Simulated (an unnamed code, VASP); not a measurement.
## Ag in VASP and in the unnamed code

```xyz
2
Lattice="-2.1035 2.1035 1.1161 2.1035 -2.1035 1.1161 2.1035 2.1035 -1.1161" Properties=species:S:1:pos:R:3 pbc="T T T"
Ag    0.0000   -1.0517   -0.2790
Ag    0.0000    1.0517    0.2790
```

Change from the starting cell: volume scaled by 0.5, LAPW.

Alike in both runs: task single point; functional PBE; k mesh 15 × 15 × 15; occupations fermi-dirac, width 0.1 eV; no spin polarisation.

```csv
,VASP,unnamed code
version,VASP 6.6.1,unnamed code
potentials or method,"VASP PAW PBE potentials, release 64 (Ag), cutoff 520 eV","all-electron LAPW, scalar-relativistic"
```

VASP gave:

```
pressure (GPa)                                                : 341.5
traceless stress, the component that is largest in VASP (GPa) : 0.84
```

**Question.** What did the unnamed code give for the same quantities?

**Answer.** Pressure (GPa): 345.4; traceless stress, the component that is largest in VASP (GPa): -0.12.

Both programs put the cell under a high pressure, so it lies far from rest at this level. The unnamed code ran all-electron here, and VASP with PAW potentials.

Noted on VASP's run: the cell as given lies far from equilibrium.

Time and hardware:

|  | VASP | unnamed code |
| --- | --- | --- |
| wall time | not given | 47 s |
| run on | 1 core | 1 thread |
| processor | Intel Xeon 8259CL | AMD EPYC 9R45 (Zen 5) |
| launch command | `mpirun -np 1 vasp_std > vasp.out` | `dft run input.yaml --threads 1 --pin off --max-ram 2048MiB --backend cpu --events-out ev --progress --plain --runs-dir out` |

Each time is that of a single run on a shared host, so it is rough. A time includes anything else that the run computed. The unnamed code was a development build. These times show the scale of the cost.
